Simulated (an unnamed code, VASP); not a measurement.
**One calculation of ZnCu2SnSe4, two programs**

The input INCAR:

```
PREC = Accurate ; ENCUT = 520
EDIFF = 1E-7 ; ISMEAR = -1
SIGMA = 0.05 ; LREAL = F
LASPH = T ; NELM = 80
ALGO = Normal ; ISIF = 2
LWAVE = F ; LCHARG = T
GGA = PS ; LELF = T
LVHAR = T ; NBANDS = 46
```

File KPOINTS:

```
regular mesh
0
Gamma
  6 6 6
```

Contents of POSCAR:

```
ZnCu2SnSe4
1.0
   -2.7702115200      2.7702115200      5.7398310000
    2.7702115200     -2.7702115200      5.7398310000
    2.7702115200      2.7702115200     -5.7398310000
Sn Se Zn Cu
1 4 1 2
Direct
    0.5000000000      0.5000000000      0.0000000000
    0.3634660000      0.8897130000      0.9932200000
    0.8964930000      0.3702460000      0.0067800000
    0.1102870000      0.1035070000      0.4737530000
    0.6297540000      0.6365340000      0.5262470000
    0.7500000000      0.2500000000      0.5000000000
    0.0000000000      0.0000000000      0.0000000000
    0.2500000000      0.7500000000      0.5000000000
```

The input input.yaml:

```yaml
crystal:
  lattice:
    - [-2.77021152, 2.77021152, 5.739831]
    - [2.77021152, -2.77021152, 5.739831]
    - [2.77021152, 2.77021152, -5.739831]
  atoms:
    - { symbol: Sn, position: [0.5, 0.5, 0.0] }
    - { symbol: Se, position: [0.363466, 0.889713, 0.99322] }
    - { symbol: Se, position: [0.896493, 0.370246, 0.00678] }
    - { symbol: Se, position: [0.110287, 0.103507, 0.473753] }
    - { symbol: Se, position: [0.629754, 0.636534, 0.526247] }
    - { symbol: Zn, position: [0.75, 0.25, 0.5] }
    - { symbol: Cu, position: [0.0, 0.0, 0.0] }
    - { symbol: Cu, position: [0.25, 0.75, 0.5] }
hamiltonian:
  xc: pbesol
  pseudopotentials: { kind: paw }
kpoints:
  mp_grid: { grid: [6, 6, 6] }
  band_path:
    path:
      - [[0.0, 0.0, 0.0], [0.0, 0.0, 0.5], [-0.1164655965, 0.1164655965, 0.5], [-0.3082327982, 0.3082327982, 0.3082327982], [0.0, 0.0, 0.0], [0.5, 0.5, -0.5], [0.3082327982, 0.6917672018, -0.3082327982], [0.0, 0.5, 0.0], [0.25, 0.25, 0.25], [0.5, 0.5, -0.1164655965], [0.5, 0.5, -0.5]]
      - [[0.0, 0.0, 0.5], [0.25, 0.25, 0.25]]
    npoints: 10
scf:
  occupations: { method: fermi_dirac, width: 0.05 }
  n_extra_bands: 20
output:
  forces: true
  stress: true
  eigenvalues: true
  fatbands: true
  write_density: true
  write_potential: true
  elf: true
  volumetric_format: npy
```

Alike in both runs: functional PBEsol; k mesh 6 × 6 × 6; occupations fermi-dirac, width 0.05 eV; no spin polarisation.

```csv
,VASP,unnamed code
version,VASP 6.6.1,unnamed code
potentials or method,"VASP PAW PBE potentials, release 64 (Sn_d, Se, Zn, Cu)",unnamed-code PAW
plane-wave cutoff (eV),520,420
valence electrons in the cell,72,128
task,single point,band structure
```

|  | VASP | unnamed code | unnamed code less VASP |
| --- | --- | --- | --- |
| gap on the k mesh at the Fermi level (eV) | none | none | - |
| pressure (GPa) | 2.4 | 2.1 | -0.23 |
| traceless stress, the component that is largest in VASP (GPa) | -0.83 | -0.84 | -0.009 |
| rms of the force components (eV/Å) | 0.122 | 0.128 | +0.0064 |

VASP's potentials were made for PBE, not for PBEsol. Atom by atom the forces differ by 0.007 eV/Å (rms over components). A gap of «none» marks a metal or a gap that the smearing closes. With one functional, cell and mesh, what is left measures potentials, basis and numerics. VASP's potentials hold 72 valence electrons a cell and the unnamed code's 128, so a difference there can come from the potentials and not from the codes.

Time and hardware:

- unnamed code: 62 s of wall time on 4 threads of an Arm Neoverse V2, started by `dft run input.yaml --threads 4 --pin off --max-ram 11264MiB --backend cpu --events-out ev --progress --plain --runs-dir out`.

Each run was timed once on a host shared with other jobs, which can slow it. A run may also have computed things that aren't shown. The unnamed code was a development build.
